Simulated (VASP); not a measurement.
# O (R-3m) in VASP: single point with PBEsol

Aim: the single point of O with PBEsol.

Program: VASP 6.6.1. These are calculated values, not measurements. Logs are shortened: lines on timing, memory, paths and dates and some standing lists are left out, and cuts for length are marked.

### Step 1. The cell of the first run

It takes space group R-3m (No. 166, trigonal). The conventional cell has a = 2.847 Å, b = 2.847 Å, c = 10.327 Å, α = 90.00°, β = 90.00°, γ = 120.00°. Within 1.6 Å of O (site symmetry 3m) lie 1 O at 1.19 Å.

### Step 2. Single point, PBEsol (zz strain of +1 %)

Contents of INCAR:

```
PREC     = Accurate       # precision mode
ENCUT    = 600            # plane-wave cutoff, eV
EDIFF    = 1E-6           # SCF threshold, eV
ISMEAR   = -1             # smearing method
SIGMA    = 0.02           # smearing width, eV
LREAL    = F              # projectors in reciprocal space
LASPH    = T              # aspherical terms in the spheres
NELM     = 120            # most SCF steps
ALGO     = Normal         # electronic algorithm
ISIF     = 2              # what is computed and relaxed
LWAVE    = F              # write WAVECAR
LCHARG   = F              # write CHGCAR
GGA      = PS             # functional
NBANDS   = 13             # bands
GGA_COMPAT= F
```

Contents of KPOINTS:

```
regular mesh
0
Gamma
  10 10 10
```

Contents of POSCAR:

```
O
1.0
    1.4233490221      0.8217709410      3.4423830000
   -1.4233490221      0.8217709410      3.4423830000
    0.0000000000     -1.6435418821      3.4423830000
O
2
Direct
    0.0577000000      0.0577000000      0.0577000000
    0.9423000000      0.9423000000      0.9423000000
```

Potentials or basis: VASP PAW PBE potentials, release 64 (O).

Launch:

```sh
cat potpaw_PBE.64/O/POTCAR > POTCAR
mpirun -np 1 vasp_std > vasp.out
```

OUTCAR:

```text
PREC = Accurate
   ENCUT = 600
   EDIFF = 1E-6
   ISMEAR = -1
   LREAL = F
   LASPH = T
   NELM = 120
   ISIF = 2
   GGA = PS

 ion  position               nearest neighbor table
   1  0.058  0.058  0.058-   2 1.19
   2  0.942  0.942  0.942-   1 1.19

  LATTYP: Found a trigonal (rhomboedric) cell.
 ALAT       =     3.8146075338
 COS(alpha) =     0.7215462404

  Lattice vectors:

 A1 = (   1.4233490221,   0.8217709410,   3.4423830000)
 A2 = (  -1.4233490221,   0.8217709410,   3.4423830000)
 A3 = (   0.0000000000,  -1.6435418821,   3.4423830000)

Analysis of symmetry for initial positions (statically):
=====================================================================
 Subroutine PRICEL returns:
 Original cell was already a primitive cell.

 Routine SETGRP: Setting up the symmetry group for a
 trigonal (rhombohedral) supercell.

 Subroutine GETGRP returns: Found 12 space group operations
 (whereof 12 operations were pure point group operations)
 out of a pool of 12 trial point group operations.

The static configuration has the point symmetry D_3d.

Analysis of symmetry for dynamics (positions and initial velocities):
=====================================================================
 Subroutine PRICEL returns:
 Original cell was already a primitive cell.

 Routine SETGRP: Setting up the symmetry group for a
 trigonal (rhombohedral) supercell.

 Subroutine GETGRP returns: Found 12 space group operations
 (whereof 12 operations were pure point group operations)
 out of a pool of 12 trial point group operations.

The dynamic configuration has the point symmetry D_3d.

 Subroutine INISYM returns: Found 12 space group operations
 (whereof 12 operations are pure point group operations),
 and found     1 'primitive' translations

----------------------------------------------------------------------------------------

                                     Primitive cell

  volume of cell :      24.1586

  direct lattice vectors                    reciprocal lattice vectors
     1.423349022  0.821770941  3.442383000     0.351284184  0.202814018  0.096832146
    -1.423349022  0.821770941  3.442383000    -0.351284184  0.202814018  0.096832146
     0.000000000 -1.643541882  3.442383000     0.000000000 -0.405628037  0.096832146

  length of vectors
     3.814607534  3.814607534  3.814607534     0.417025861  0.417025861  0.417025861

  position of ions in fractional coordinates (direct lattice)
     0.057700000  0.057700000  0.057700000
     0.942300000  0.942300000  0.942300000

  ion indices of the primitive-cell ions
   primitive index   ion index
                 1           1
                 2           2

----------------------------------------------------------------------------------------

 KPOINTS: regular mesh

Automatic generation of k-mesh.
 Grid dimensions read from file:
 generate k-points for:   10   10   10

 Generating k-lattice:

  Cartesian coordinates                     Fractional coordinates (reciprocal lattice)
     0.035128418  0.020281402  0.009683215     0.100000000  0.000000000  0.000000000
    -0.035128418  0.020281402  0.009683215     0.000000000  0.100000000  0.000000000
     0.000000000 -0.040562804  0.009683215     0.000000000  0.000000000  0.100000000

  Length of vectors
     0.041702586  0.041702586  0.041702586

  Shift w.r.t. Gamma in fractional coordinates (k-lattice)
     0.000000000  0.000000000  0.000000000

 Subroutine IBZKPT returns following result:
 ===========================================

 Found    116 irreducible k-points:

 Following reciprocal coordinates:
            Coordinates               Weight
  0.000000  0.000000  0.000000      1.000000
  0.100000  0.000000 -0.000000      6.000000
  0.200000  0.000000 -0.000000      6.000000
  0.300000  0.000000  0.000000      6.000000
  0.400000  0.000000  0.000000      6.000000
  0.500000  0.000000  0.000000      3.000000
[... 16 lines left out ...]
  0.300000  0.300000  0.000000      6.000000
  0.400000  0.300000 -0.000000     12.000000
 [... further k-points ...]
   k-points           NKPTS =    116   k-points in BZ     NKDIM =    116   number of bands    NBANDS=     13
   number of dos      NEDOS =    301   number of ions     NIONS =      2
   total plane-waves  NPLWV =  27000
   dimension x,y,z NGX =    30 NGY =   30 NGZ =   30
   dimension x,y,z NGXF=    60 NGYF=   60 NGZF=   60
   ions per type =               2
   NGX,Y,Z   is equivalent  to a cutoff of  13.07, 13.07, 13.07 a.u.
   NGXF,Y,Z  is equivalent  to a cutoff of  26.15, 26.15, 26.15 a.u.
 SYSTEM =  unknown system
   PREC   = accura    normal or accurate (medium, high low for compatibility)
   ISTART =      0    job   : 0-new  1-cont  2-samecut
   ICHARG =      2    charge: 1-file 2-atom 10-const
   ISPIN  =      1    spin polarized calculation?
   LNONCOLLINEAR =      F non collinear calculations
   LSORBIT =      F    spin-orbit coupling
   LASPH  =      T    aspherical Exc in radial PAW
   ENCUT  =  600.0 eV  44.10 Ry    6.64 a.u.   7.62  7.62  7.62*2*pi/ulx,y,z
   NELM   =    120;   NELMIN=  2; NELMDL= -5     # of ELM steps
   EDIFF  = 0.1E-05   stopping-criterion for ELM
   LREAL  =      F    real-space projection
[... 7 lines left out ...]
   TEBEG  =    0.0;   TEEND  =   0.0 temperature during run
   PSTRESS=    0.0 pullay stress
   NELECT =      12.0000    total number of electrons
   NUPDOWN=      -1.0000    fix difference up-down
   EMIN   =  10.00;   EMAX   =-10.00  energy-range for DOS
   EFERMI =   0.00;   METHOD = LEGACY
   ISMEAR =    -1;   SIGMA  =   0.02  broadening in eV -4-tet -1-fermi 0-gaus
   EFERMI_NEDOS =   21; number of points for ismear=-14 and -15
   IALGO  =     38    algorithm
   IMIX   =      4    mixing-type and parameters
     AMIX     =   0.40;   BMIX     =  1.00
     AMIX_MAG =   1.60;   BMIX_MAG =  1.00
  volume/ion in A,a.u.               =      12.08        81.52
  Fermi-wavevector in a.u.,A,eV,Ry     =   1.296515  2.450059 22.870745  1.680952
  Thomas-Fermi vector in A             =   2.427967
   LORBIT       =      0    0 simple, 1 ext, 2 COOP (PROOUT), +10 PAW based schemes
   GGA     = PS    functional components
   LHFCALC =     F    Hartree Fock is set to
   AEXX    =    0.0000 exact exchange contribution
   IVDW    =     0    specifies the selected vdW correction
   LEPSILON=     F    determine dielectric tensor
   LRPA    =     F    only Hartree local field effects (RPA)
 non-spin polarized calculation
  energy-cutoff  :      600.00
  volume of cell :       24.16
 maximum number of plane-waves:       822
   NGX = 15   NGY = 15   NGZ = 15

 number of electron      12.0000001 magnetization

 Free energy of the ion-electron system (eV)
  ---------------------------------------------------
  ext. energy  EPLUGINS =         0.00000000
  ---------------------------------------------------
  free energy    TOTEN  =        -9.88686305 eV

  energy without entropy =       -9.88493008  energy(sigma->0) =       -9.88589656

 E-fermi :   0.2384     XC(G=0):  -9.3953

 val. band max:        0.2323716288   @ k =   0.5000   0.5000   0.3000
 cond. band min:       0.2525282012   @ k =  -0.4000   0.3000   0.1000
 fundamental gap:      0.0201565723
 Fermi energy:         0.2384257271

 k-point     1 :       0.0000    0.0000    0.0000
  band No.  band energies     occupation
      1     -27.5679      2.00000
      2     -13.5529      2.00000
      3      -8.7880      2.00000
      4      -6.1538      2.00000
      5      -6.1538      2.00000
      6       0.8044      0.00000
      7       0.8044      0.00000
      8       8.3763      0.00000
      9      11.5596      0.00000
     10      14.8905      0.00000
     11      18.5646      0.00000
     12      21.4552      0.00000
     13      21.4552      0.00000

 k-point     2 :       0.1000    0.0000   -0.0000
  band No.  band energies     occupation
      1     -27.5339      2.00000
      2     -13.5384      2.00000
      3      -8.7300      2.00000
      4      -6.3304      2.00000
      5      -6.1928      2.00000
      6       0.6588      0.00000
      7       0.7562      0.00000
      8       8.6957      0.00000
      9      11.5508      0.00000
     10      14.9120      0.00000
     11      18.7971      0.00000
     12      19.9662      0.00000
     13      21.8458      0.00000

 k-point     3 :       0.2000    0.0000   -0.0000
  band No.  band energies     occupation
      1     -27.4438      2.00000
      2     -13.4975      2.00000
      3      -8.5908      2.00000
      4      -6.7587      2.00000
      5      -6.2931      2.00000
      6       0.2970      0.10133
      7       0.6318      0.00000
      8       9.4841      0.00000
      9      11.5276      0.00000
     10      15.1095      0.00000
     11      17.4290      0.00000
     12      19.9756      0.00000
     13      21.7626      0.00000
[... 305 lines left out ...]
 k-point    23 :       0.3000    0.3000    0.0000
  band No.  band energies     occupation
      1     -27.3140      2.00000
      2     -13.7045      2.00000
      3      -8.1701      2.00000
      4      -6.9569      2.00000
      5      -6.5457      2.00000
      6      -0.4555      2.00000
      7       0.8166      0.00000
      8       9.7277      0.00000
      9      11.8396      0.00000
     10      14.6664      0.00000
     11      16.1040      0.00000
     12      19.7713      0.00000
     13      22.6960      0.00000

 k-point    24 :       0.4000    0.3000   -0.0000
  band No.  band energies     occupation
      1     -27.2478      2.00000
      2     -13.6866      2.00000
      3      -8.1490      2.00000
      4      -7.0013      2.00000
      5      -6.7381      2.00000
      6      -0.6831      2.00000
      7       0.7094      0.00000
      8       9.9116      0.00000
      9      12.1674      0.00000
     10      14.8644      0.00000
     11      15.5762      0.00000
     12      19.2589      0.00000
     13      22.1036      0.00000

 [... further k-points ...]

------------------------ aborting loop because EDIFF is reached ----------------------------------------

  FORCE on cell =-STRESS in cart. coord.  units (eV):
  Direction    XX          YY          ZZ          XY          YZ          ZX
  --------------------------------------------------------------------------------------
  -------------------------------------------------------------------------------------
  Total       -1.3465882     -1.3465882      3.8458084      0.0000000     -0.0000000     -0.0000000
  in kB      -89.3043804    -89.3043804    255.0501595      0.0000000     -0.0000000     -0.0000000
  external PRESSURE =      25.4804662 kB  Pullay stress =       0.0000000 kB

 VOLUME and BASIS-vectors are now :
 -----------------------------------------------------------------------------
  energy-cutoff  :      600.00
  volume of cell :       24.16
      direct lattice vectors                 reciprocal lattice vectors
     1.423349022  0.821770941  3.442383000     0.351284184  0.202814018  0.096832146
    -1.423349022  0.821770941  3.442383000    -0.351284184  0.202814018  0.096832146
     0.000000000 -1.643541882  3.442383000     0.000000000 -0.405628037  0.096832146

 POSITION                                       TOTAL-FORCE (eV/Angst)
 -----------------------------------------------------------------------------------
      0.00000     -0.00000      0.59588         0.000000     -0.000000      2.739624
      0.00000     -0.00000      9.73127         0.000000      0.000000     -2.739624
 -----------------------------------------------------------------------------------
    total drift:                               -0.000000     -0.000000      0.000000

  FREE ENERGIE OF THE ION-ELECTRON SYSTEM (eV)
  ---------------------------------------------------
  free  energy   TOTEN  =        -9.8868630482 eV

  energy  without entropy=       -9.8849300763  energy(sigma->0) =       -9.88589656
```

Run time: 68 s. Hardware: 1 thread of Intel Xeon 8481C, shared host; peak memory 0.17 GiB.

What came out:

| Item | Value |
| --- | --- |
| Free energy | -9.8869 eV |
| Pressure | 2.5 GPa |
| Largest force | 2.740 eV/Å |
| Band gap on the k mesh | zero (bands 6 and 7 overlap by 1.31 eV) |

Forces in eV/Å, atoms in the order of the input:
```
O    0.000  0.000  2.740
O    0.000  0.000 -2.740
```

Stress tensor (GPa, compression positive):
```
-8.93  0.00  0.00
 0.00 -8.93  0.00
 0.00  0.00 25.51
```

Caveat: the cell differs from its parent crystal (zz strain of +1 %); the standard files for N, O and F lose accuracy on very short bonds; spin is off for a triplet molecule; the stress differs along the axes, from -9 to 26 GPa; this functional lacks dispersion, which holds the molecules together, so the pressure and a relaxed volume are unreliable; the PAW data sets were made with another functional, which shifts forces and pressure a little.

The gap in the log of VASP goes by the Fermi energy; the results here count the filled bands.